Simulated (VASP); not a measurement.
Runs of VASP 6.6.1 on FeIBr. The structure is that of space group P3m1 (No. 156), or close to it. The cells are those of the table. 

```tsv
level	potentials or basis	cell	smearing	gap on the mesh (eV)	largest force (eV/Å)
LDA	VASP PAW LDA potentials, release 64 (Fe, Br, I)	a = 3.648, b = 3.648, c = 30.505 Å, angles 90.0, 90.0, 120.0°, 3 atoms	gaussian 0.01 eV	0.12	1.12
LDA	VASP PAW LDA potentials, release 64 (Fe, Br, I)	a = 3.524, b = 3.524, c = 30.505 Å, angles 90.0, 90.0, 120.0°, 3 atoms	fermi-dirac 0.02 eV	(a)	0.01
PBE	VASP PAW PBE potentials, release 64 (Fe, Br, I)	a = 3.643, b = 3.643, c = 30.505 Å, angles 90.0, 90.0, 120.0°, 3 atoms	fermi-dirac 0.02 eV	0.26	0.01
PBEsol	VASP PAW PBE potentials, release 64 (Fe, Br, I)	a = 3.566, b = 3.566, c = 30.505 Å, angles 90.0, 90.0, 120.0°, 3 atoms	fermi-dirac 0.02 eV	0.20	(c)
PBE	VASP PAW PBE potentials, release 64 (Fe, Br, I)	a = 3.648, b = 3.648, c = 30.505 Å, angles 90.0, 90.0, 120.0°, 3 atoms	fermi-dirac 0.02 eV	0.19	(b)
```

Alike in all rows: task single point; no spin polarisation; k mesh 12 × 12 × 1; cutoff (eV) 520.

Estimate the missing entries.

(a) 0.16; (b) 0.38; (c) 0.02.

Caveats: spin-orbit coupling is left out, which moves the levels of the heavy elements; the PAW data sets were made with another functional, which shifts forces and pressure a little (some runs).

A k mesh can miss the band edges, and the runs leave out spin-orbit coupling on Br, I.

Wall times with 3 atoms in the input: LDA single point (2 runs), 4.4 to 5 min each; PBEsol single point, 5.1 min; PBE single point (2 runs), 5.1 to 5.9 min each. They ran on one MPI rank of Intel Xeon Platinum 8488C (Sapphire Rapids). Launch command: `mpirun -np 1 vasp_std > vasp.out`. The times give a sense of scale, and aren't a controlled comparison. The hosts were shared with other jobs.
